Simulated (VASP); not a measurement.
# Fe (P1) in VASP: single point with PBE

Aim: the single point of Fe with PBE.

All numbers are computed with VASP 6.6.1; they aren't measurements. Logs are shortened: lines on timing, memory, paths and dates and some standing lists are left out, and cuts for length are marked.

## 1. The cell of the first run

The typed cell holds 8 atoms: a = 5.660 Å, b = 5.660 Å, c = 2.830 Å, α = 90.00°, β = 90.00°, γ = 90.00°.

## 2. Single point, PBE, collinear spin, ferromagnetic start

INCAR reads:

```
ALGO     = Normal         # electronic algorithm
EDIFF    = 1E-6           # SCF threshold, eV
ENCUT    = 520            # plane-wave cutoff, eV
GGA      = PE             # functional
ISIF     = 2              # what is computed and relaxed
ISMEAR   = -1             # smearing method
ISPIN    = 2              # spin polarisation
LASPH    = T              # aspherical terms in the spheres
LCHARG   = F              # write CHGCAR
LMAXMIX  = 4              # l up to which the mixer works
LORBIT   = 11             # projections on sites
LREAL    = F              # projectors in reciprocal space
LWAVE    = F              # write WAVECAR
MAGMOM   = 2.2 2.2 2.2 2.2 2.2 2.2 2.2 2.2 # initial moments
NBANDS   = 46             # bands
NELM     = 150            # most SCF steps
PREC     = Accurate       # precision mode
SIGMA    = 0.1            # smearing width, eV
```

KPOINTS reads:

```
k-points
0
Gamma
  3 3 6
```

POSCAR reads:

```
Fe
1.0
    5.6600000000      0.0000000000      0.0000000000
    0.0000000000      5.6600000000      0.0000000000
    0.0000000000      0.0000000000      2.8300000000
Fe
8
Direct
   -0.0056833000     -0.0048406000     -0.0009132000
    0.2417354000      0.2438384000      0.4926197000
    0.0034800000      0.5062643000      0.0049859000
    0.2507444000      0.7550928000      0.5081980000
    0.4931853000     -0.0061777000      0.0150132000
    0.7515995000      0.2531233000      0.4827180000
    0.5041637000      0.4963981000      0.0142676000
    0.7429728000      0.7548735000      0.5172691000
```

Potentials or basis: VASP PAW PBE potentials, release 64 (Fe).

Started as:

```bash
> cat potpaw_PBE.64/Fe/POTCAR > POTCAR
> mpirun -np 1 vasp_std > vasp.out
```

OUTCAR:

```text
EDIFF = 1E-6
   ENCUT = 520
   GGA = PE
   ISIF = 2
   ISMEAR = -1
   ISPIN = 2
   LASPH = T
   LORBIT = 11
   LREAL = F
   NELM = 150
   PREC = Accurate

 ion  position               nearest neighbor table
   1  0.994  0.995  0.999-   8 2.39   4 2.43   6 2.43   2 2.43   2 2.45   8 2.45   4 2.46   6 2.48
                             3 2.77   5 2.82   5 2.84   3 2.89
   2  0.242  0.244  0.493-   5 2.42   1 2.43   3 2.43   1 2.45   7 2.47   3 2.48   5 2.49   7 2.54
                             4 2.77   6 2.77   6 2.89   4 2.89
   3  0.003  0.506  0.005-   6 2.43   4 2.43   2 2.43   4 2.44   8 2.46   2 2.48   8 2.50   6 2.50
                             1 2.77   7 2.83   7 2.83   1 2.89
   4  0.251  0.755  0.508-   5 2.38   5 2.40   1 2.43   3 2.43   3 2.44   1 2.46   7 2.48   7 2.50
                             2 2.77   8 2.79   8 2.87   2 2.89
   5  0.493  0.994  0.015-   4 2.38   4 2.40   8 2.41   8 2.42   2 2.42   6 2.46   2 2.49   6 2.56
                             7 2.82   1 2.82   1 2.84   7 2.85
   6  0.752  0.253  0.483-   7 2.37   1 2.43   3 2.43   5 2.46   7 2.47   1 2.48   3 2.50   5 2.56
                             2 2.77   8 2.82   8 2.84   2 2.89
   7  0.504  0.496  0.014-   6 2.37   8 2.44   8 2.45   2 2.47   6 2.47   4 2.48   4 2.50   2 2.54
                             5 2.82   3 2.83   3 2.83   5 2.85
   8  0.743  0.755  0.517-   1 2.39   5 2.41   5 2.42   7 2.44   7 2.45   1 2.45   3 2.46   3 2.50
                             4 2.79   6 2.82   6 2.84   4 2.87

  LATTYP: Found a simple tetragonal cell.
 ALAT       =     5.6600000000
 C/A-ratio  =     0.5000000000

  Lattice vectors:

 A1 = (   5.6600000000,   0.0000000000,   0.0000000000)
 A2 = (   0.0000000000,   5.6600000000,   0.0000000000)
 A3 = (   0.0000000000,   0.0000000000,   2.8300000000)

Analysis of symmetry for initial positions (statically):
=====================================================================
 Subroutine PRICEL returns:
 Original cell was already a primitive cell.

 Routine SETGRP: Setting up the symmetry group for a
 simple tetragonal supercell.

 Subroutine GETGRP returns: Found  1 space group operations
 (whereof  1 operations were pure point group operations)
 out of a pool of 16 trial point group operations.

The static configuration has the point symmetry C_1 .

Analysis of symmetry for dynamics (positions and initial velocities):
=====================================================================
 Subroutine PRICEL returns:
 Original cell was already a primitive cell.

 Routine SETGRP: Setting up the symmetry group for a
 simple tetragonal supercell.

 Subroutine GETGRP returns: Found  1 space group operations
 (whereof  1 operations were pure point group operations)
 out of a pool of 16 trial point group operations.

The dynamic configuration has the point symmetry C_1 .

Analysis of structural, dynamic, and magnetic symmetry:
=====================================================================
 Subroutine PRICEL returns:
 Original cell was already a primitive cell.

 Routine SETGRP: Setting up the symmetry group for a
 simple tetragonal supercell.

 Subroutine GETGRP returns: Found  1 space group operations
 (whereof  1 operations were pure point group operations)
 out of a pool of 16 trial point group operations.

The overall configuration has the point symmetry C_1 .

 Subroutine INISYM returns: Found  1 space group operations
 (whereof  1 operations are pure point group operations),
 and found     1 'primitive' translations

----------------------------------------------------------------------------------------

                                     Primitive cell

  volume of cell :      90.6607

  direct lattice vectors                    reciprocal lattice vectors
     5.660000000  0.000000000  0.000000000     0.176678445  0.000000000  0.000000000
     0.000000000  5.660000000  0.000000000     0.000000000  0.176678445  0.000000000
     0.000000000  0.000000000  2.830000000     0.000000000  0.000000000  0.353356890

  length of vectors
     5.660000000  5.660000000  2.830000000     0.176678445  0.176678445  0.353356890

  position of ions in fractional coordinates (direct lattice)
     0.994316700  0.995159400  0.999086800
     0.241735400  0.243838400  0.492619700
     0.003480000  0.506264300  0.004985900
     0.250744400  0.755092800  0.508198000
     0.493185300  0.993822300  0.015013200
     0.751599500  0.253123300  0.482718000
     0.504163700  0.496398100  0.014267600
     0.742972800  0.754873500  0.517269100

  ion indices of the primitive-cell ions
   primitive index   ion index
                 1           1
                 2           2
                 3           3
                 4           4
                 5           5
                 6           6
                 7           7
                 8           8

----------------------------------------------------------------------------------------

 KPOINTS: k-points

Automatic generation of k-mesh.
 Grid dimensions read from file:
 generate k-points for:    3    3    6

 Generating k-lattice:

  Cartesian coordinates                     Fractional coordinates (reciprocal lattice)
     0.058892815  0.000000000  0.000000000     0.333333333  0.000000000  0.000000000
     0.000000000  0.058892815  0.000000000     0.000000000  0.333333333  0.000000000
     0.000000000  0.000000000  0.058892815     0.000000000  0.000000000  0.166666667

  Length of vectors
     0.058892815  0.058892815  0.058892815

  Shift w.r.t. Gamma in fractional coordinates (k-lattice)
     0.000000000  0.000000000  0.000000000

 Subroutine IBZKPT returns following result:
 ===========================================

 Found     28 irreducible k-points:

 Following reciprocal coordinates:
            Coordinates               Weight
  0.000000  0.000000  0.000000      1.000000
  0.333333  0.000000  0.000000      2.000000
  0.000000  0.333333  0.000000      2.000000
  0.333333  0.333333  0.000000      2.000000
 -0.333333  0.333333  0.000000      2.000000
  0.000000  0.000000  0.166667      2.000000
[... 16 lines left out ...]
  0.333333 -0.333333  0.333333      2.000000
  0.000000  0.000000  0.500000      1.000000
 [... further k-points ...]
   k-points           NKPTS =     28   k-points in BZ     NKDIM =     28   number of bands    NBANDS=     46
   number of dos      NEDOS =    301   number of ions     NIONS =      8
   total plane-waves  NPLWV =  42336
   dimension x,y,z NGX =    42 NGY =   42 NGZ =   24
   dimension x,y,z NGXF=    84 NGYF=   84 NGZF=   48
   ions per type =               8
   NGX,Y,Z   is equivalent  to a cutoff of  12.34, 12.34, 14.10 a.u.
   NGXF,Y,Z  is equivalent  to a cutoff of  24.67, 24.67, 28.20 a.u.
 SYSTEM =  unknown system
   PREC   = accura    normal or accurate (medium, high low for compatibility)
   ISTART =      0    job   : 0-new  1-cont  2-samecut
   ICHARG =      2    charge: 1-file 2-atom 10-const
   ISPIN  =      2    spin polarized calculation?
   LNONCOLLINEAR =      F non collinear calculations
   LSORBIT =      F    spin-orbit coupling
   LASPH  =      T    aspherical Exc in radial PAW
   ENCUT  =  520.0 eV  38.22 Ry    6.18 a.u.  10.52 10.52  5.26*2*pi/ulx,y,z
   NELM   =    150;   NELMIN=  2; NELMDL= -5     # of ELM steps
   EDIFF  = 0.1E-05   stopping-criterion for ELM
   LREAL  =      F    real-space projection
   EDIFFG = 0.1E-04   stopping-criterion for IOM
   NSW    =      0    number of steps for IOM
   IBRION =     -1    ionic relax: 0-MD 1-quasi-New 2-CG
   NFREE  =      0    steps in history (QN), initial steepest desc. (CG)
   ISIF   =      2    stress and relaxation
   ISYM   =      2    0-nonsym 1-usesym 2-fastsym
   POTIM  = 0.5000    time-step for ionic-motion
   TEBEG  =    0.0;   TEEND  =   0.0 temperature during run
   PSTRESS=    0.0 pullay stress
   NELECT =      64.0000    total number of electrons
   NUPDOWN=      -1.0000    fix difference up-down
   EMIN   =  10.00;   EMAX   =-10.00  energy-range for DOS
   EFERMI =   0.00;   METHOD = LEGACY
   ISMEAR =    -1;   SIGMA  =   0.10  broadening in eV -4-tet -1-fermi 0-gaus
   EFERMI_NEDOS =   21; number of points for ismear=-14 and -15
   IALGO  =     38    algorithm
   IMIX   =      4    mixing-type and parameters
     AMIX     =   0.40;   BMIX     =  1.00
     AMIX_MAG =   1.60;   BMIX_MAG =  1.00
  volume/ion in A,a.u.               =      11.33        76.48
  Fermi-wavevector in a.u.,A,eV,Ry     =   1.457678  2.754613 28.910018  2.124826
  Thomas-Fermi vector in A             =   2.574452
   LORBIT       =     11    0 simple, 1 ext, 2 COOP (PROOUT), +10 PAW based schemes
   GGA     = PE    functional components
   LHFCALC =     F    Hartree Fock is set to
   AEXX    =    0.0000 exact exchange contribution
   IVDW    =     0    specifies the selected vdW correction
   LEPSILON=     F    determine dielectric tensor
   LRPA    =     F    only Hartree local field effects (RPA)
 spin polarized calculation
  energy-cutoff  :      520.00
  volume of cell :       90.66
 maximum number of plane-waves:      2482
 NGX is ok and might be reduce to    42

 number of electron      64.0000009 magnetization      16.9491808

 Free energy of the ion-electron system (eV)
  ---------------------------------------------------
  ext. energy  EPLUGINS =         0.00000000
  ---------------------------------------------------
  free energy    TOTEN  =       -65.97730740 eV

  energy without entropy =      -65.76092097  energy(sigma->0) =      -65.86911419

 E-fermi :   5.9215     XC(G=0): -13.1271

 val. band max:        5.9186633266   @ k =   0.3333   0.3333   0.0000
 cond. band min:       5.9216413717   @ k =  -0.3333   0.3333   0.0000
 fundamental gap:      0.0029780451
 Fermi energy:         5.9215056314

 spin component 1

 k-point     1 :       0.0000    0.0000    0.0000
  band No.  band energies     occupation
      1      -2.5778      1.00000
      2       0.9415      1.00000
      3       0.9442      1.00000
      4       1.0138      1.00000
      5       1.0202      1.00000
      6       1.1882      1.00000
[... 1117 lines left out ...]
     43       6.4083      0.00763
     44       6.4270      0.00634

 [... further k-points ...]

 spin component 2

 k-point     1 :       0.0000    0.0000    0.0000
  band No.  band energies     occupation
      1      -2.4476      1.00000
      2       1.7335      1.00000
      3       1.7401      1.00000
      4       1.7832      1.00000
      5       1.7914      1.00000
      6       2.1744      1.00000
[... 1117 lines left out ...]
     43       8.4389      0.00000
     44       8.4396      0.00000

 [... further k-points ...]

 [bands above 44 left out]

------------------------ aborting loop because EDIFF is reached ----------------------------------------

  FORCE on cell =-STRESS in cart. coord.  units (eV):
  Direction    XX          YY          ZZ          XY          YZ          ZX
  --------------------------------------------------------------------------------------
  -------------------------------------------------------------------------------------
  Total       -0.1266048     -0.0998313     -0.2526238      0.0173575      0.0035960      0.0164408
  in kB       -2.2373886     -1.7642420     -4.4644245      0.3067464      0.0635497      0.2905453
  external PRESSURE =      -2.8220183 kB  Pullay stress =       0.0000000 kB

 VOLUME and BASIS-vectors are now :
 -----------------------------------------------------------------------------
  energy-cutoff  :      520.00
  volume of cell :       90.66
      direct lattice vectors                 reciprocal lattice vectors
     5.660000000  0.000000000  0.000000000     0.176678445  0.000000000  0.000000000
     0.000000000  5.660000000  0.000000000     0.000000000  0.176678445  0.000000000
     0.000000000  0.000000000  2.830000000     0.000000000  0.000000000  0.353356890

 POSITION                                       TOTAL-FORCE (eV/Angst)
 -----------------------------------------------------------------------------------
      5.62783      5.63260      2.82742         0.008773      0.333677      0.023542
      1.36822      1.38013      1.39411         0.380017      0.357836      0.353330
      0.01970      2.86546      0.01411        -0.209821     -0.198757     -0.124196
      1.41921      4.27383      1.43820        -0.145806     -0.556054      0.033360
      2.79143      5.62503      0.04249         0.261149      0.590391     -0.338702
      4.25405      1.43268      1.36609        -0.151478     -0.233715      0.601222
      2.85357      2.80961      0.04038        -0.449151      0.072120     -0.339278
      4.20523      4.27258      1.46387         0.306317     -0.365498     -0.209276
 -----------------------------------------------------------------------------------
    total drift:                                0.000606     -0.000209      0.001000

  FREE ENERGIE OF THE ION-ELECTRON SYSTEM (eV)
  ---------------------------------------------------
  free  energy   TOTEN  =       -65.9773074028 eV

  energy  without entropy=      -65.7609209740  energy(sigma->0) =      -65.86911419

 total charge

# of ion       s       p       d       tot
------------------------------------------
    1        0.491   0.547   6.264   7.303
    2        0.482   0.531   6.242   7.255
    3        0.482   0.532   6.243   7.257
    4        0.492   0.548   6.265   7.305
    5        0.491   0.546   6.265   7.302
    6        0.482   0.531   6.244   7.257
    7        0.481   0.530   6.241   7.253
    8        0.491   0.546   6.263   7.300
--------------------------------------------------
tot          3.893   4.311  50.027  58.232

 magnetization (x)

# of ion       s       p       d       tot
------------------------------------------
    1       -0.016  -0.063   2.150   2.071
    2       -0.016  -0.065   2.253   2.172
    3       -0.016  -0.064   2.247   2.167
    4       -0.016  -0.064   2.147   2.067
    5       -0.016  -0.064   2.150   2.069
    6       -0.016  -0.065   2.249   2.168
    7       -0.016  -0.065   2.256   2.176
    8       -0.016  -0.064   2.157   2.077
--------------------------------------------------
tot         -0.130  -0.513  17.609  16.966
```

Wall time 12 min (1 thread of Intel Xeon 8481C, shared host); peak memory 0.32 GiB.

Results:

```yaml
Free_energy: -65.9773 eV
Pressure: -0.3 GPa
Largest_force: 0.729 eV/Å
Net_moment: 16.95 μB per cell
Site_moments: Fe +2.07, +2.17, +2.18, +2.08 (each value once) μB
Valence_electrons_inside_the_program's_atomic_spheres: Fe 7.30, 7.25, 7.26 (each value once)
```

Forces in eV/Å, atoms in the order of the input:
```
Fe   0.009  0.334  0.024
Fe   0.380  0.358  0.353
Fe  -0.210 -0.199 -0.124
Fe  -0.146 -0.556  0.033
Fe   0.261  0.590 -0.339
Fe  -0.151 -0.234  0.601
Fe  -0.449  0.072 -0.339
Fe   0.306 -0.365 -0.209
```

Caveat: the k points lie up to 0.37 Å⁻¹ apart.
